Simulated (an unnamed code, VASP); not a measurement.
## PtS2 in VASP and in the unnamed code

File POSCAR:

```
PtS2
1.0
    3.6236944115      0.0000000000      0.0000000000
   -1.8118472058      3.1382114159      0.0000000000
    0.0000000000      0.0000000000      4.9132539874
Pt S
1 2
Direct
    0.0000000000      0.0000000000      0.0000000000
    0.3333333333      0.6666666667      0.2416455038
    0.6666666667      0.3333333333      0.7583544962
```

Contents of INCAR.step1:

```
  PREC = Accurate
  ENCUT = 520
  EDIFF = 1E-5
  ISMEAR = 0
  SIGMA = 0.01
  LREAL = False
  LASPH = True
  NELM = 100
  ALGO = Normal
  ISIF = 2
  LWAVE = True
  LCHARG = False
  GGA = PE
  NBANDS = 18
```

The input INCAR.step2:

```
  PREC = Accurate
  ENCUT = 520
  EDIFF = 1E-6
  ISMEAR = 0
  SIGMA = 0.01
  LREAL = False
  LASPH = True
  NELM = 100
  ALGO = Normal
  ISIF = 2
  LWAVE = False
  LCHARG = False
  GGA = PE
  LHFCALC = True
  HFSCREEN = 0.2079
  PRECFOCK = Normal
  ISTART = 1
  NBANDS = 18
```

The input KPOINTS:

```
regular mesh
0
Gamma
  6 6 4
```

Input for the unnamed code:

```yaml
crystal:
  lattice:
    - [3.6236944115, 0.0, 0.0]
    - [-1.8118472058, 3.1382114159, 0.0]
    - [0.0, 0.0, 4.9132539874]
  atoms:
    - { symbol: Pt, position: [0.0, 0.0, 0.0] }
    - { symbol: S, position: [0.3333333333, 0.6666666667, 0.2416455038] }
    - { symbol: S, position: [0.6666666667, 0.3333333333, 0.7583544962] }
kpoints:
  mp_grid: { grid: [6, 6, 4] }
  band_path:
    path:
      - [0.0, 0.0, 0.0]
      - [0.5, 0.0, 0.0]
      - [0.3333333333, 0.3333333333, 0.0]
      - [0.0, 0.0, 0.5]
      - [0.5, 0.0, 0.5]
      - [0.3333333333, 0.3333333333, 0.5]
      - [0.0, 0.25, 0.3333333333]
      - [0.0, 0.294271, 0.283854]
    npoints: 1
hamiltonian:
  xc: hse06
scf:
  occupations: { method: fixed }
  n_extra_bands: 4
output:
  forces: true
  stress: true
  eigenvalues: true
```

Change from the starting cell: epitaxial_xy strain +2.0%.

Alike in both runs: task single point; functional HSE06; k mesh 6 × 6 × 4; no spin polarisation.

|  | VASP | unnamed code |
| --- | --- | --- |
| version | VASP 6.6.1 | unnamed code |
| potentials or method | VASP PAW PBE potentials, release 64 (Pt, S) | plane waves, PAW |
| plane-wave cutoff (eV) | 520 | 420 |
| occupations | gaussian, width 0.01 eV | fixed |
| valence electrons in the cell | 22 | 30 |

|  | VASP | unnamed code | unnamed code less VASP |
| --- | --- | --- | --- |
| gap on the k mesh at the Fermi level (eV) | 0.98 | 0.99 | +0.018 |
| pressure (GPa) | -4.3 | -3.9 | +0.39 |
| traceless stress, the component that is largest in VASP (GPa) | 4.02 | 3.91 | -0.105 |
| rms of the force components (eV/Å) | 0.182 | 0.169 | -0.0132 |

Atom by atom the forces differ by 0.013 eV/Å (rms over components). VASP's potentials hold 22 valence electrons a cell and the unnamed code's 30, so a difference there can come from the potentials and not from the codes. The unnamed code's warnings: stress exchange threshold loose, stress scf threshold loose.

Neither program's run includes spin-orbit coupling.

How long it took:

|  | VASP | unnamed code |
| --- | --- | --- |
| wall time | not given | 94 s |
| run on | 1 core | 4 threads |
| processor | virtual AMD Turin | Intel Xeon at 2.5 GHz (Skylake/Cascade Lake) |
| launch command | `mpirun -np 1 vasp_std > vasp.out` | `dft run input.yaml --threads 4 --pin off --max-ram 4608MiB --backend cpu --events-out ev --progress --plain --runs-dir out` |

Each run was timed once on a host shared with other jobs, which can slow it. A run may also have computed things that aren't shown. The unnamed code was a development build.
